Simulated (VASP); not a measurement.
## GeCl3: single point with PBE

Crystal: GeCl3.

```
Ge Cl
1.0
     5.49528    0.00000    0.00000
     0.00000    5.49528    0.00000
     0.00000    0.00000    5.49528
Ge Cl
2 6
Direct
  0.00000 0.00000 0.00000
  0.50000 0.50000 0.50000
  0.25000 0.00000 0.50000
  0.50000 0.75000 0.00000
  0.75000 0.00000 0.50000
  0.50000 0.25000 0.00000
  0.00000 0.50000 0.75000
  0.00000 0.50000 0.25000
```

The cell was generated, and may not be a known phase.

```yaml
Program: VASP 6.6.1
Task: single point
Functional: PBE
Potentials_or_basis: VASP PAW PBE potentials, release 64 (Ge_d, Cl)
Cutoff: 520 eV
k_mesh: 8 × 8 × 8
Occupations: gaussian, width 0.1 eV
Spin: no spin polarisation
```

```
Pressure               : -0.1 GPa
Band gap on the k mesh : zero (bands 35 and 36 overlap by 2.45 eV)
```

Levels at points of the mesh, in eV from the Fermi level:
```tsv
k point	band 31	band 32	band 33	band 34	band 35	band 36	band 37	band 38	band 39	band 40
(0.00, 0.00, 0.00)	-1.75	-1.75	-1.75	0.34	0.34	0.34	2.48	2.48	2.48	2.58
(0.50, 0.00, 0.00)	-2.12	-2.12	-1.57	-1.57	0.39	0.39	1.70	1.70	2.92	2.92
(0.50, 0.50, 0.00)	-1.69	-1.69	-1.53	-1.53	-1.37	0.42	1.33	1.79	1.95	2.61
(0.50, 0.50, 0.50)	-2.12	-2.12	-2.06	-2.06	-2.06	-2.06	2.09	2.09	2.09	2.09
```

It took 6.8 min on 1 thread of Intel(R) Xeon(R) Platinum 8175M CPU @ 2.50GHz (Skylake/Cascade Lake), on a shared host, peak memory 0.37 GiB.
